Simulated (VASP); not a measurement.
Write the native input for VASP 6.6.1 that does the following.

- Task: single point
- Functional: LDA
- Potentials or basis: VASP PAW LDA potentials, release 64 (Sb, Cu)
- Cutoff: 600 eV
- k mesh: 7 × 7 × 7
- Occupations: fermi-dirac, width 0.1 eV
- Spin: no spin polarisation
- Dipole correction: no
- Further INCAR settings: ALGO = Normal; EDIFF = 1e-06; NBANDS = 27

The structure of Cu3Sb lies in POSCAR:

```
Cu3Sb
1.0
    3.7977581325      0.0000000000      0.0000000000
    0.0000000000      3.7977581325      0.0000000000
    0.0000000000      0.0000000000      3.7977581325
Sb Cu
1 3
Direct
    0.0000000000      0.0000000000      0.0000000000
    0.0000000000      0.5000000000      0.5000000000
    0.5000000000      0.0000000000      0.5000000000
    0.5000000000      0.5000000000      0.0000000000
```

These files were run (other wordings do the same):

INCAR

```
PREC     = Accurate       # precision mode
ENCUT    = 600            # plane-wave cutoff, eV
EDIFF    = 1E-6           # SCF threshold, eV
ISMEAR   = -1             # smearing method
SIGMA    = 0.1            # smearing width, eV
LREAL    = False          # projectors in reciprocal space
LASPH    = True           # aspherical terms in the spheres
NELM     = 120            # most SCF steps
ALGO     = Normal         # electronic algorithm
ISIF     = 2              # what is computed and relaxed
LWAVE    = False          # write WAVECAR
LCHARG   = True           # write CHGCAR
GGA      = CA             # functional
LELF     = True           # ELF
LVHAR    = True         
NBANDS   = 27             # bands
GGA_COMPAT= False
```

KPOINTS

```
regular mesh
0
Gamma
  7 7 7
```

Potentials or basis: VASP PAW LDA potentials, release 64 (Sb, Cu).

Launch:

```console
$ cat potpaw_LDA.64/Sb/POTCAR potpaw_LDA.64/Cu/POTCAR > POTCAR
$ mpirun -np 1 vasp_std > vasp.out
```

Results of the run:

```json
{
 "Pressure": "0.2 GPa",
 "Band gap on the k mesh": "zero (bands 19 and 20 overlap by 2.48 eV)"
}
```

Caveat: spin-orbit coupling is left out, which moves the levels of the heavy elements.

Wall time 34 s on 1 thread of Intel Xeon 8481C, on a shared host, peak memory 0.17 GiB.
